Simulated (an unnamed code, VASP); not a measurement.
## TaN in VASP and in the unnamed code

POSCAR

```
TaN
1.0
    5.1996298250      0.0000000000      0.0000000000
   -2.5998149125      4.5030115188      0.0000000000
    0.0000000000      0.0000000000      2.9103592740
Ta N
3 3
Direct
    0.3333333333      0.6666666667      0.5000000000
    0.6666666667      0.3333333333      0.5000000000
    0.0000000000      0.0000000000      0.0000000000
    0.0000000000      0.3924063645      0.0000000000
    0.3924063645      0.0000000000      0.0000000000
    0.6075936355      0.6075936355      0.0000000000
```

File INCAR.step1:

```
SYSTEM = TaN
ALGO = Normal ; EDIFF = 1E-5
ENCUT = 770 ; GGA = PE
GGA_COMPAT = .FALSE. ; ISMEAR = 0
LASPH = .TRUE. ; LCHARG = .FALSE.
LREAL = .FALSE. ; LWAVE = .TRUE.
NBANDS = 36 ; NELM = 120
PREC = Accurate ; SIGMA = 0.1
```

The input INCAR.step2:

```
SYSTEM = TaN
ALGO = Normal ; EDIFF = 1E-6
ENCUT = 770 ; GGA_COMPAT = .FALSE.
ISIF = 2 ; ISMEAR = 0
ISTART = 1 ; LASPH = .TRUE.
LCHARG = .FALSE. ; LMIXTAU = .TRUE.
LREAL = .FALSE. ; LWAVE = .FALSE.
METAGGA = R2SCAN ; NBANDS = 36
NELM = 120 ; PREC = Accurate
SIGMA = 0.1
```

The input KPOINTS:

```
k-points
0
G
  9 9 12
  0 0 0
```

Input for the unnamed code:

```yaml
crystal:
  lattice:
    - [5.199629825, 0.0, 0.0]
    - [-2.5998149125, 4.5030115188, 0.0]
    - [0.0, 0.0, 2.910359274]
  atoms:
    - { symbol: Ta, position: [0.3333333333, 0.6666666667, 0.5] }
    - { symbol: Ta, position: [0.6666666667, 0.3333333333, 0.5] }
    - { symbol: Ta, position: [0.0, 0.0, 0.0] }
    - { symbol: "N", position: [0.0, 0.3924063645, 0.0] }
    - { symbol: "N", position: [0.3924063645, 0.0, 0.0] }
    - { symbol: "N", position: [0.6075936355, 0.6075936355, 0.0] }
basis:
  ecutwfc: 500
kpoints:
  mp_grid: { grid: [9, 9, 12] }
hamiltonian:
  xc: r2scan
scf:
  occupations: { method: gaussian, width: 0.1 }
output:
  forces: true
  stress: true
  eigenvalues: true
```

Alike in both runs: task single point; functional r2SCAN; k mesh 9 × 9 × 12; occupations gaussian, width 0.1 eV; no spin polarisation.

|  | VASP | unnamed code |
| --- | --- | --- |
| version | VASP 6.6.1 | unnamed code |
| potentials or method | VASP PAW PBE potentials, release 64 (Ta_sv_GW, N) | scalar-relativistic, plane waves, PAW |
| plane-wave cutoff (eV) | 770 | 500 |
| valence electrons in the cell | 54 | 54 |

```tsv
	VASP	unnamed code	unnamed code less VASP
gap on the k mesh at the Fermi level (eV)	none	none	-
pressure (GPa)	0.1	0.0	-0.16
traceless stress, the component that is largest in VASP (GPa)	-0.08	0.04	+0.117
rms of the force components (eV/Å)	0.006	0.000	-0.0061
```

VASP's potentials were made for PBE, not for r2SCAN. Atom by atom the forces differ by 0.006 eV/Å (rms over components). A gap of «none» marks a metal or a gap that the smearing closes.

Spin-orbit coupling is off throughout.

Time and hardware:

|  | VASP | unnamed code |
| --- | --- | --- |
| wall time | not given | 5.1 s |
| run on | 1 core | 2 threads |
| processor | Intel Xeon 6975P-C (Granite Rapids) | AMD EPYC 9R45 (Zen 5) |
| launch command | `mpirun -np 1 vasp_std > vasp.out` | `dft run input.yaml --threads 2 --pin off --max-ram 5120MiB --backend cpu --events-out ev --progress --plain --runs-dir out` |

Each time is that of a single run on a shared host, so it is rough. A run may also have computed things that aren't shown. The unnamed code was a development build.
